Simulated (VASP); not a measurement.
# YSi6O16 (a cell with a defect) in VASP: notebook

YSi6O16 (a cell with a defect) is run at these levels: PBE; tasks: single point.

All numbers are computed with VASP 6.6.1; they aren't measurements. Logs are shortened: lines on timing, memory, paths and dates and some standing lists are left out, and cuts for length are marked.

**1. The cell of the first run**

The cell holds a defect, 23 atoms: a = 8.726 Å, b = 8.726 Å, c = 7.186 Å, α = 65.69°, β = 65.69°, γ = 48.63°.

**2. Single point, PBE, collinear spin**

Input file INCAR:

```
SYSTEM = YSi6O16
PREC = Accurate
ENCUT = 520
EDIFF = 1E-6
ISMEAR = -1
SIGMA = 0.01
LREAL = .FALSE.
LASPH = .TRUE.
NELM = 200
ALGO = Normal
ISIF = 2
LWAVE = .FALSE.
LCHARG = .TRUE.
ISPIN = 2
MAGMOM = 0 0 0 0 0 0 0 0 0 0.04 0.39 0 0 0 0 0 0 0 0 0.05 0.37 0.01 0
LORBIT = 11
NUPDOWN = 1.0
LMAXMIX = 4
GGA = PE
LELF = .TRUE.
LVHAR = .TRUE.
NBANDS = 86
NELECT = 135.0
GGA_COMPAT = .FALSE.
```

Input file KPOINTS:

```
Automatic mesh
0
G
  1 1 1
  0 0 0
```

Input file POSCAR:

```
YSi6O16
1.0
    0.0000000000      5.0813926900      7.0944098900
    5.0813926900      0.0000000000      7.0944098900
    5.0813926900      5.0813926900      0.0000000000
Si Y O
6 1 16
Direct
    0.2541247088      0.2520127944      0.4606243944
    0.7815987269      0.7213652043      0.9760683085
    0.5826182825      0.1306792138      0.6830105677
    0.3863597271      0.8519524062      0.3732216931
    0.8649240173      0.3657304946      0.8482664525
    0.0864040220     -0.0613381934      0.1818625096
    0.3140009796      0.5560746138     -0.0901828356
    0.0225996824      0.3376269969      0.6167481565
    0.6125195466      0.7537278583      0.2031510291
    0.4813787258      0.2450142191      0.8699531323
    0.9350543265      0.8859223725      0.3685182475
    0.3906323300      0.2406074621      0.5718014844
    0.9633372778      0.7307342546      0.9554275590
    0.1959679374      1.0061075213      0.2449218548
    0.6374904782      0.4730144920      0.8347361078
   -0.0382280897      0.1369612924      0.0002456779
    0.3606391900      0.6864628225      0.5589463269
    0.3706472404      0.0064869610      0.4656469654
    0.8834097800      0.4911086220      0.9480043569
    0.2722597010      0.7449223385      1.0712527916
    0.7649726120      0.1506360870      0.5212284715
    0.2389188234      0.3927890201      0.2361594235
    0.6490400279      0.8895715660      0.7898100725
```

Potentials or basis: VASP PAW PBE potentials, release 64 (Si, Y_sv, O).

Run with:

```
$ cat potpaw_PBE.64/Si/POTCAR potpaw_PBE.64/Y_sv/POTCAR potpaw_PBE.64/O/POTCAR > POTCAR
$ mpirun -np 1 vasp_gam > vasp.out
```

OUTCAR:

```text
SYSTEM = YSi6O16
   PREC = Accurate
   ENCUT = 520
   EDIFF = 1E-6
   ISMEAR = -1
   LREAL = .FALSE.
   LASPH = .TRUE.
   NELM = 200
   ISIF = 2
   ISPIN = 2
   LORBIT = 11
   NUPDOWN = 1.0
   GGA = PE
   NELECT = 135.0

 ion  position               nearest neighbor table
   1  0.254  0.252  0.461-  22 1.57  12 1.62  18 1.65   8 1.65   4 3.13
   2  0.782  0.721  0.976-  13 1.58  19 1.64  23 1.64   9 1.66   3 2.97   5 3.13   7 3.71
   3  0.583  0.131  0.683-  10 1.59  21 1.61  12 1.65  23 1.67   2 2.97   7 3.50
   4  0.386  0.852  0.373-  17 1.58  18 1.64  14 1.64   9 1.66   6 2.97   1 3.13   7 3.73
   5  0.865  0.366  0.848-  15 1.57  16 1.62  19 1.65   8 1.65   2 3.13
   6  0.086  0.939  0.182-  20 1.59  11 1.61  16 1.64  14 1.67   4 2.97   7 3.51
   7  0.314  0.556  0.910-  20 2.15  10 2.15  15 2.27  22 2.28  13 2.28  17 2.29   3 3.50   6 3.51
                             2 3.71   4 3.73
   8  0.023  0.338  0.617-   5 1.65   1 1.65
   9  0.613  0.754  0.203-   4 1.66   2 1.66
  10  0.481  0.245  0.870-   3 1.59   7 2.15
  11  0.935  0.886  0.369-   6 1.61
  12  0.391  0.241  0.572-   1 1.62   3 1.65
  13  0.963  0.731  0.955-   2 1.58   7 2.28
  14  0.196  0.006  0.245-   4 1.64   6 1.67
  15  0.637  0.473  0.835-   5 1.57   7 2.27
  16  0.962  0.137  0.000-   5 1.62   6 1.64
  17  0.361  0.686  0.559-   4 1.58   7 2.29
  18  0.371  0.006  0.466-   4 1.64   1 1.65
  19  0.883  0.491  0.948-   2 1.64   5 1.65
  20  0.272  0.745  0.071-   6 1.59   7 2.15
  21  0.765  0.151  0.521-   3 1.61
  22  0.239  0.393  0.236-   1 1.57   7 2.28
  23  0.649  0.890  0.790-   2 1.64   3 1.67

  LATTYP: Found a body centered tetragonal cell.
 ALAT       =     7.1861744579
 C/A-ratio  =     1.9744608015

  Lattice vectors:

 A1 = (  -5.0813926900,   0.0000000000,   7.0944098900)
 A2 = (   5.0813926900,   0.0000000000,   7.0944098900)
 A3 = (   0.0000000000,   5.0813926900,  -7.0944098900)

Analysis of symmetry for initial positions (statically):
=====================================================================
 Subroutine PRICEL returns:
 Original cell was already a primitive cell.

 Routine SETGRP: Setting up the symmetry group for a
 body centered tetragonal supercell.

 Subroutine GETGRP returns: Found  1 space group operations
 (whereof  1 operations were pure point group operations)
 out of a pool of 16 trial point group operations.

The static configuration has the point symmetry C_1 .

Analysis of symmetry for dynamics (positions and initial velocities):
=====================================================================
 Subroutine PRICEL returns:
 Original cell was already a primitive cell.

 Routine SETGRP: Setting up the symmetry group for a
 body centered tetragonal supercell.

 Subroutine GETGRP returns: Found  1 space group operations
 (whereof  1 operations were pure point group operations)
 out of a pool of 16 trial point group operations.

The dynamic configuration has the point symmetry C_1 .

Analysis of structural, dynamic, and magnetic symmetry:
=====================================================================
 Subroutine PRICEL returns:
 Original cell was already a primitive cell.

 Routine SETGRP: Setting up the symmetry group for a
 body centered tetragonal supercell.

 Subroutine GETGRP returns: Found  1 space group operations
 (whereof  1 operations were pure point group operations)
 out of a pool of 16 trial point group operations.

The overall configuration has the point symmetry C_1 .

 Subroutine INISYM returns: Found  1 space group operations
 (whereof  1 operations are pure point group operations),
 and found     1 'primitive' translations

----------------------------------------------------------------------------------------

                                     Primitive cell

  volume of cell :     366.3632
[... 89 lines left out ...]
   k-points           NKPTS =      1   k-points in BZ     NKDIM =      1   number of bands    NBANDS=     86
   number of dos      NEDOS =    301   number of ions     NIONS =     23
   total plane-waves  NPLWV = 264600
   dimension x,y,z NGX =    70 NGY =   70 NGZ =   54
   dimension x,y,z NGXF=   140 NGYF=  140 NGZF=  108
   ions per type =               6   1  16
   NGX,Y,Z   is equivalent  to a cutoff of  13.34, 13.34, 12.49 a.u.
   NGXF,Y,Z  is equivalent  to a cutoff of  26.67, 26.67, 24.98 a.u.
 SYSTEM =  YSi6O16
   PREC   = accura    normal or accurate (medium, high low for compatibility)
   ISTART =      0    job   : 0-new  1-cont  2-samecut
   ICHARG =      2    charge: 1-file 2-atom 10-const
   ISPIN  =      2    spin polarized calculation?
   LNONCOLLINEAR =      F non collinear calculations
   LSORBIT =      F    spin-orbit coupling
   LASPH  =      T    aspherical Exc in radial PAW
   ENCUT  =  520.0 eV  38.22 Ry    6.18 a.u.  16.23 16.23 13.36*2*pi/ulx,y,z
   NELM   =    200;   NELMIN=  2; NELMDL= -5     # of ELM steps
   EDIFF  = 0.1E-05   stopping-criterion for ELM
   LREAL  =      F    real-space projection
   EDIFFG = 0.1E-04   stopping-criterion for IOM
   NSW    =      0    number of steps for IOM
   IBRION =     -1    ionic relax: 0-MD 1-quasi-New 2-CG
   NFREE  =      0    steps in history (QN), initial steepest desc. (CG)
   ISIF   =      2    stress and relaxation
   ISYM   =      2    0-nonsym 1-usesym 2-fastsym
   POTIM  = 0.5000    time-step for ionic-motion
   TEBEG  =    0.0;   TEEND  =   0.0 temperature during run
   PSTRESS=    0.0 pullay stress
   NELECT =     135.0000    total number of electrons
   NUPDOWN=       1.0000    fix difference up-down
   EMIN   =  10.00;   EMAX   =-10.00  energy-range for DOS
   EFERMI =   0.00;   METHOD = LEGACY
   ISMEAR =    -1;   SIGMA  =   0.01  broadening in eV -4-tet -1-fermi 0-gaus
   EFERMI_NEDOS =   21; number of points for ismear=-14 and -15
   IALGO  =     38    algorithm
   IMIX   =      4    mixing-type and parameters
     AMIX     =   0.40;   BMIX     =  1.00
     AMIX_MAG =   1.60;   BMIX_MAG =  1.00
  volume/ion in A,a.u.               =      15.93       107.49
  Fermi-wavevector in a.u.,A,eV,Ry     =   1.173678  2.217929 18.742286  1.377519
  Thomas-Fermi vector in A             =   2.310087
   LORBIT       =     11    0 simple, 1 ext, 2 COOP (PROOUT), +10 PAW based schemes
   GGA     = PE    functional components
   LHFCALC =     F    Hartree Fock is set to
   AEXX    =    0.0000 exact exchange contribution
   IVDW    =     0    specifies the selected vdW correction
   LEPSILON=     F    determine dielectric tensor
   LRPA    =     F    only Hartree local field effects (RPA)
 spin polarized calculation
  energy-cutoff  :      520.00
  volume of cell :      366.36
 maximum number of plane-waves:      4932
 NGX is ok and might be reduce to    70
   NGX = 33   NGY = 33   NGZ = 27

 number of electron     134.9999991 magnetization       0.9999976

 Free energy of the ion-electron system (eV)
  ---------------------------------------------------
  ext. energy  EPLUGINS =         0.00000000
  ---------------------------------------------------
  free energy    TOTEN  =      -171.04537453 eV

  energy without entropy =     -171.04537453  energy(sigma->0) =     -171.04537453

 E-fermi :   0.3938     XC(G=0):  -8.3689

 val. band max:        0.4861754108   @ k =   0.0000   0.0000   0.0000
 cond. band min:       1.7983403487   @ k =   0.0000   0.0000   0.0000
 fundamental gap:      1.3121649379
 Fermi energy:         0.7559836478

 spin component 1

 k-point     1 :       0.0000    0.0000    0.0000
  band No.  band energies     occupation
      1     -39.7354      1.00000
      2     -20.3059      1.00000
      3     -20.0834      1.00000
      4     -20.0430      1.00000
      5     -19.8806      1.00000
      6     -19.2447      1.00000
[... 71 lines left out ...]
     78       8.3902      0.00000
     79       8.5055      0.00000
 Fermi energy:         0.3938189323

 spin component 2

 k-point     1 :       0.0000    0.0000    0.0000
  band No.  band energies     occupation
      1     -39.7365      1.00000
      2     -20.2982      1.00000
      3     -20.0829      1.00000
      4     -20.0436      1.00000
      5     -19.8770      1.00000
      6     -19.2448      1.00000
[... 71 lines left out ...]
     78       8.4129      0.00000
     79       8.5235      0.00000
 [bands above 79 left out]

------------------------ aborting loop because EDIFF is reached ----------------------------------------

  FORCE on cell =-STRESS in cart. coord.  units (eV):
  Direction    XX          YY          ZZ          XY          YZ          ZX
  --------------------------------------------------------------------------------------
  -------------------------------------------------------------------------------------
  Total       28.4884253     29.7582575     23.2365215     -0.1483746      0.1064171      6.6727919
  in kB      124.5854249    130.1386478    101.6178281     -0.6488711      0.4653828     29.1814170
  external PRESSURE =     118.7806336 kB  Pullay stress =       0.0000000 kB

 VOLUME and BASIS-vectors are now :
 -----------------------------------------------------------------------------
  energy-cutoff  :      520.00
  volume of cell :      366.36
      direct lattice vectors                 reciprocal lattice vectors
     0.000000000  5.081392690  7.094409890    -0.098398221  0.098398221  0.070478025
     5.081392690  0.000000000  7.094409890     0.098398221 -0.098398221  0.070478025
     5.081392690  5.081392690  0.000000000     0.098398221  0.098398221 -0.070478025

 POSITION                                       TOTAL-FORCE (eV/Angst)
 -----------------------------------------------------------------------------------
      3.62119      3.63192      3.59075         0.033565      0.039029     -0.030895
      8.62533      8.93140     10.66264         0.013005      0.010835     -0.069778
      4.13468      6.43116      5.06042        -0.007827     -0.047050     -0.064712
      6.22559      3.85973      8.78509        -0.011765      0.018649      0.071193
      6.16880      8.70539      8.73077        -0.032613      0.039542      0.028307
      5.69382      1.36317      7.27224         0.018061     -0.054809      0.060729
[... 15 lines left out ...]
      3.19593      2.41406      4.48159        -0.036385     -0.078732      0.065719
      8.53360      7.31136     10.91554         0.002221     -0.015962      0.002128
 -----------------------------------------------------------------------------------
    total drift:                                0.000065     -0.001178     -0.001903

  FREE ENERGIE OF THE ION-ELECTRON SYSTEM (eV)
  ---------------------------------------------------
  free  energy   TOTEN  =      -171.0453745340 eV

  energy  without entropy=     -171.0453745340  energy(sigma->0) =     -171.04537453

 total charge

# of ion       s       p       d       f       tot
--------------------------------------------------
    1        0.662   1.030   0.000   0.000   1.693
    2        0.660   1.010   0.000   0.000   1.670
    3        0.675   1.035   0.000   0.000   1.709
    4        0.660   1.009   0.000   0.000   1.669
    5        0.662   1.032   0.000   0.000   1.694
    6        0.674   1.035   0.000   0.000   1.709
[... 15 lines left out ...]
   22        1.561   3.604   0.000   0.000   5.165
   23        1.557   3.676   0.000   0.000   5.233
--------------------------------------------------
tot         31.114  70.736   1.039   0.177 103.065

 magnetization (x)

# of ion       s       p       d       f       tot
--------------------------------------------------
    1       -0.000  -0.000   0.000   0.000  -0.000
    2       -0.000  -0.000   0.000   0.000  -0.000
    3       -0.002  -0.003   0.000   0.000  -0.006
    4       -0.000  -0.000   0.000   0.000  -0.000
    5       -0.000  -0.000   0.000   0.000  -0.000
    6       -0.003  -0.004   0.000   0.000  -0.007
[... 15 lines left out ...]
   22        0.000   0.005   0.000   0.000   0.005
   23       -0.000  -0.000   0.000   0.000  -0.000
--------------------------------------------------
tot          0.015   0.828  -0.003   0.001   0.841
```

It took 5.9 min on 1 thread of Intel Xeon 8481C, shared host; peak memory 0.77 GiB.

Results:

```
Free energy                                           : -171.0454 eV
Largest force                                         : 0.112 eV/Å
Net moment                                            : 1.00 μB per cell
Site moments                                          : Si -0.00, -0.01 (each value once); Y -0.00; O -0.00, +0.04, +0.39, +0.00, +0.01, +0.05, +0.37 (each value once) μB
Valence electrons inside the program's atomic spheres : Si 1.69, 1.67, 1.71 (each value once); Y 9.94; O 5.24, 5.23, 5.17, 5.02, 5.27, 5.15, 5.25 (each value once)
```

Forces on the atoms (eV/Å):
```
Si   0.034  0.039 -0.031
Si   0.013  0.011 -0.070
Si  -0.008 -0.047 -0.065
Si  -0.012  0.019  0.071
Si  -0.033  0.040  0.028
Si   0.018 -0.055  0.061
Y    0.003  0.013  0.002
O    0.003  0.025  0.004
O    0.000 -0.021  0.002
O    0.072  0.013  0.009
O    0.053  0.011 -0.082
O   -0.010  0.023 -0.004
O   -0.013  0.055  0.085
O   -0.005 -0.013 -0.003
O    0.037 -0.081 -0.068
O    0.004  0.028  0.008
O    0.013  0.052 -0.084
O    0.003 -0.017 -0.001
O   -0.007 -0.013 -0.006
O   -0.074  0.007 -0.007
O   -0.058  0.005  0.082
O   -0.036 -0.079  0.066
O    0.002 -0.016  0.002
```

Caveat: the k points lie up to 0.98 Å⁻¹ apart, too coarse for converged energies, forces and pressures; the cell carries a net charge on a neutralising background, which shifts energy and pressure; the cell is charged against a uniform background, so pressure and absolute levels hang on convention; the total moment is fixed, so each spin has its own Fermi level and the state may be an excited one.

[end of part 1 of 2]
